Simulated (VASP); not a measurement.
# Mg (P6_3/mmc) in VASP: notebook

Aim: see how the results for Mg move with the level of theory and the settings. Levels: PBEsol, PBE+D3(BJ). Tasks: single point.

All numbers are computed with VASP 6.6.1; they aren't measurements. Logs are shortened: lines on timing, memory, paths and dates and some standing lists are left out, and cuts for length are marked.

**1. The cell of the first run**

The structure is hexagonal, space group P6_3/mmc (No. 194). Conventional cell: a = 3.103 Å, b = 3.103 Å, c = 5.039 Å, α = 90.00°, β = 90.00°, γ = 120.00°. Mg (site symmetry -6m2) has 12 Mg at 3.09 to 3.10 Å within 4.1 Å.

**2. Single point, PBEsol (strained)**

Input file INCAR:

```
PREC     = Accurate       # precision mode
ENCUT    = 600            # plane-wave cutoff, eV
EDIFF    = 1E-6           # SCF threshold, eV
ISMEAR   = 0              # smearing method
SIGMA    = 0.1            # smearing width, eV
LREAL    = False          # projectors in reciprocal space
LASPH    = True           # aspherical terms in the spheres
NELM     = 120            # most SCF steps
ALGO     = Normal         # electronic algorithm
ISIF     = 2              # what is computed and relaxed
LWAVE    = False          # write WAVECAR
LCHARG   = False          # write CHGCAR
GGA      = PS             # functional
NBANDS   = 9              # bands
GGA_COMPAT= False
```

Input file KPOINTS:

```
regular mesh
0
Gamma
  15 15 8
```

Input file POSCAR:

```
Mg
1.0
    3.1034618501      0.0000000000      0.0000000000
   -1.5517309250      2.6876768019      0.0000000000
    0.0000000000      0.0000000000      5.0385454199
Mg
2
Direct
    0.3333333333      0.6666666667      0.2500000000
    0.6666666667      0.3333333333      0.7500000000
```

Potentials or basis: VASP PAW PBE potentials, release 64 (Mg).

Started as:

```console
> cat potpaw_PBE.64/Mg/POTCAR > POTCAR
> mpirun -np 1 vasp_std > vasp.out
```

OUTCAR:

```text
PREC = Accurate
   ENCUT = 600
   EDIFF = 1E-6
   ISMEAR = 0
   LREAL = False
   LASPH = True
   NELM = 120
   ISIF = 2
   GGA = PS

 ion  position               nearest neighbor table
   1  0.333  0.667  0.250-   2 3.09   2 3.09   2 3.09   2 3.09   2 3.09   2 3.09
   2  0.667  0.333  0.750-   1 3.09   1 3.09   1 3.09   1 3.09   1 3.09   1 3.09

  LATTYP: Found a hexagonal cell.
 ALAT       =     3.1034618501
 C/A-ratio  =     1.6235242008

  Lattice vectors:

 A1 = (   3.1034618501,   0.0000000000,   0.0000000000)
 A2 = (  -1.5517309250,   2.6876768019,   0.0000000000)
 A3 = (   0.0000000000,   0.0000000000,   5.0385454199)

Analysis of symmetry for initial positions (statically):
=====================================================================
 Subroutine PRICEL returns:
 Original cell was already a primitive cell.

 Routine SETGRP: Setting up the symmetry group for a
 hexagonal supercell.

 Subroutine GETGRP returns: Found 24 space group operations
 (whereof 12 operations were pure point group operations)
 out of a pool of 24 trial point group operations.

The static configuration has the point symmetry D_3d.
 The point group associated with its full space group is D_6h.

Analysis of symmetry for dynamics (positions and initial velocities):
=====================================================================
 Subroutine PRICEL returns:
 Original cell was already a primitive cell.

 Routine SETGRP: Setting up the symmetry group for a
 hexagonal supercell.

 Subroutine GETGRP returns: Found 24 space group operations
 (whereof 12 operations were pure point group operations)
 out of a pool of 24 trial point group operations.

The dynamic configuration has the point symmetry D_3d.
 The point group associated with its full space group is D_6h.

 Subroutine INISYM returns: Found 24 space group operations
 (whereof 12 operations are pure point group operations),
 and found     1 'primitive' translations

----------------------------------------------------------------------------------------

                                     Primitive cell

  volume of cell :      42.0270

  direct lattice vectors                    reciprocal lattice vectors
     3.103461850  0.000000000  0.000000000     0.322220813  0.186034273  0.000000000
    -1.551730925  2.687676802  0.000000000     0.000000000  0.372068546  0.000000000
[... 90 lines left out ...]
   NFREE  =      0    steps in history (QN), initial steepest desc. (CG)
   ISIF   =      2    stress and relaxation
   ISYM   =      2    0-nonsym 1-usesym 2-fastsym
   POTIM  = 0.5000    time-step for ionic-motion
   TEBEG  =    0.0;   TEEND  =   0.0 temperature during run
   PSTRESS=    0.0 pullay stress
   NELECT =       4.0000    total number of electrons
   NUPDOWN=      -1.0000    fix difference up-down
   EMIN   =  10.00;   EMAX   =-10.00  energy-range for DOS
   EFERMI =   0.00;   METHOD = LEGACY
   ISMEAR =     0;   SIGMA  =   0.10  broadening in eV -4-tet -1-fermi 0-gaus
   EFERMI_NEDOS =   21; number of points for ismear=-14 and -15
   IALGO  =     38    algorithm
   IMIX   =      4    mixing-type and parameters
     AMIX     =   0.40;   BMIX     =  1.00
     AMIX_MAG =   1.60;   BMIX_MAG =  1.00
  volume/ion in A,a.u.               =      21.01       141.81
  Fermi-wavevector in a.u.,A,eV,Ry     =   0.747455  1.412486  7.601433  0.558690
  Thomas-Fermi vector in A             =   1.843514
   LORBIT       =      0    0 simple, 1 ext, 2 COOP (PROOUT), +10 PAW based schemes
   GGA     = PS    functional components
   LHFCALC =     F    Hartree Fock is set to
   AEXX    =    0.0000 exact exchange contribution
   IVDW    =     0    specifies the selected vdW correction
   LEPSILON=     F    determine dielectric tensor
   LRPA    =     F    only Hartree local field effects (RPA)
 non-spin polarized calculation
 Gauss-broadening in eV      SIGMA  =   0.10
  energy-cutoff  :      600.00
  volume of cell :       42.03
 maximum number of plane-waves:      1424
 NGX is ok and might be reduce to    28

 number of electron       4.0000000 magnetization

 Free energy of the ion-electron system (eV)
  ---------------------------------------------------
  ext. energy  EPLUGINS =         0.00000000
  ---------------------------------------------------
  free energy    TOTEN  =        -3.42398324 eV

  energy without entropy =       -3.41967276  energy(sigma->0) =       -3.42182800

 E-fermi :   3.0643     XC(G=0):  -8.8157

 val. band max:        3.0492360398   @ k =   0.0000   0.0000   0.1250
 cond. band min:       3.0666509214   @ k =   0.3333   0.3333   0.3750
 fundamental gap:      0.0174148816
 Fermi energy:         3.0643454702

 k-point     1 :       0.0000    0.0000    0.0000
  band No.  band energies     occupation
      1      -4.2517      2.00000
      2       1.2350      2.00000
      3       1.8331      2.00000
      4      14.5124      0.00000
      5      14.5124      0.00000
      6      14.8152      0.00000
      7      14.8152      0.00000
      8      15.4060      0.00000
      9      17.3393      0.00000
[... 265 lines left out ...]
 k-point    24 :       0.4000    0.2000    0.0000
  band No.  band energies     occupation
      1       1.3461      2.00000
      2       1.4530      2.00000
      3       5.0469      0.00000
      4       6.4142      0.00000
      5       6.7014      0.00000
      6       7.0995      0.00000
      7       8.8027      0.00000
      8      10.4304      0.00000
      9      11.8847      0.00000

 [... further k-points ...]

------------------------ aborting loop because EDIFF is reached ----------------------------------------

  FORCE on cell =-STRESS in cart. coord.  units (eV):
  Direction    XX          YY          ZZ          XY          YZ          ZX
  --------------------------------------------------------------------------------------
  -------------------------------------------------------------------------------------
  Total        0.8381706      0.8381706      0.6118324      0.0000000     -0.0000000      0.0000000
  in kB       31.9532029     31.9532029     23.3246117      0.0000000     -0.0000000      0.0000000
  external PRESSURE =      29.0770058 kB  Pullay stress =       0.0000000 kB

 VOLUME and BASIS-vectors are now :
 -----------------------------------------------------------------------------
  energy-cutoff  :      600.00
  volume of cell :       42.03
      direct lattice vectors                 reciprocal lattice vectors
     3.103461850  0.000000000  0.000000000     0.322220813  0.186034273  0.000000000
    -1.551730925  2.687676802  0.000000000     0.000000000  0.372068546  0.000000000
     0.000000000  0.000000000  5.038545420     0.000000000  0.000000000  0.198469978

 POSITION                                       TOTAL-FORCE (eV/Angst)
 -----------------------------------------------------------------------------------
     -0.00000      1.79178      1.25964        -0.000000      0.000000      0.000000
      1.55173      0.89589      3.77891         0.000000     -0.000000      0.000000
 -----------------------------------------------------------------------------------
    total drift:                                0.000000     -0.000000      0.000000

  FREE ENERGIE OF THE ION-ELECTRON SYSTEM (eV)
  ---------------------------------------------------
  free  energy   TOTEN  =        -3.4239832433 eV

  energy  without entropy=       -3.4196727573  energy(sigma->0) =       -3.42182800
```

OSZICAR:

```text
N       E                     dE             d eps       ncg     rms          rms(c)
DAV:   1    -0.299807712629E+00   -0.29981E+00   -0.15166E+03  2430   0.363E+02
DAV:   2    -0.339952491938E+01   -0.30997E+01   -0.30332E+01  3247   0.292E+01
DAV:   3    -0.344441521588E+01   -0.44890E-01   -0.44320E-01  3121   0.293E+00
DAV:   4    -0.344457137927E+01   -0.15616E-03   -0.15616E-03  3177   0.161E-01
DAV:   5    -0.344457195067E+01   -0.57141E-06   -0.57160E-06  3039   0.958E-03    0.955E-01
DAV:   6    -0.343353337871E+01    0.11039E-01   -0.40954E-04  2752   0.140E-01    0.607E-01
DAV:   7    -0.342398311777E+01    0.95503E-02   -0.17029E-03  2557   0.252E-01    0.299E-02
DAV:   8    -0.342398346013E+01   -0.34235E-06   -0.16415E-05  3397   0.248E-02    0.625E-03
DAV:   9    -0.342398324334E+01    0.21679E-06   -0.91374E-07  2670   0.435E-03
   1 F= -.34239832E+01 E0= -.34218280E+01  d E =-.431049E-02
```

Wall time 43 s (1 thread of Intel Xeon Platinum 8259CL at 2.50GHz (Skylake/Cascade Lake), shared host); peak memory 0.21 GiB.

Results:

* Free energy: -3.4240 eV
* Pressure: 2.9 GPa
* Band gap on the k mesh: zero (bands 2 and 3 overlap by 2.17 eV)

Caveat: the cell differs from its parent crystal (strained); the PAW data sets were made with another functional, which shifts forces and pressure a little.

**3. Single point, PBE+D3(BJ)**

This run uses another cell than the first one, of 21.86 Å³/atom.

Input file INCAR:

```
SYSTEM = Mg
PREC = Accurate ; ENCUT = 600
EDIFF = 1E-6 ; ISMEAR = 0
SIGMA = 0.1 ; LREAL = .FALSE.
LASPH = .TRUE. ; NELM = 120
ALGO = Normal ; ISIF = 2
LWAVE = .FALSE. ; LCHARG = .FALSE.
GGA = PE ; IVDW = 12
NBANDS = 9 ; GGA_COMPAT = .FALSE.
```

Input file KPOINTS:

```
regular mesh
0
G
  15 15 8
  0 0 0
```

Input file POSCAR:

```
Mg
1.0
    3.0818313599      0.0000000000      0.0000000000
   -1.5409156799      2.6689442479      0.0000000000
    0.0000000000      0.0000000000      5.3160475957
Mg
2
Direct
    0.3333333333      0.6666666667      0.2500000000
    0.6666666667      0.3333333333      0.7500000000
```

Potentials or basis: VASP PAW PBE potentials, release 64 (Mg).

Started as:

```console
> cat potpaw_PBE.64/Mg/POTCAR > POTCAR
> mpirun -np 1 vasp_std > vasp.out
```

It took 45 s on 1 thread of Intel Xeon Platinum 8259CL at 2.50GHz (Skylake/Cascade Lake), shared host; peak memory 0.22 GiB.

Results (log left out):

```
Free energy                : -3.5736 eV
Pressure                   : -0.2 GPa
Band gap on the k mesh     : zero (bands 2 and 3 overlap by 2.74 eV)
Dispersion energy per atom : -0.298 eV
```

Stress tensor (GPa, compression positive):
```
 1.03  0.00  0.00
 0.00  1.03  0.00
 0.00  0.00 -2.54
```

Levels at points of the mesh, in eV from the Fermi level:
| k point | band 1 | band 2 | band 3 | band 4 | band 5 |
| --- | --- | --- | --- | --- | --- |
| (0.00, 0.00, 0.00) | -7.14 | -2.06 | -1.80 | 11.46 | 11.89 |
| (0.00, 0.00, 0.50) | -5.81 | -5.81 | 4.27 | 4.27 | 12.58 |

Caveat: three body term missing.

The gap in the log of VASP goes by the Fermi energy; the results here count the filled bands.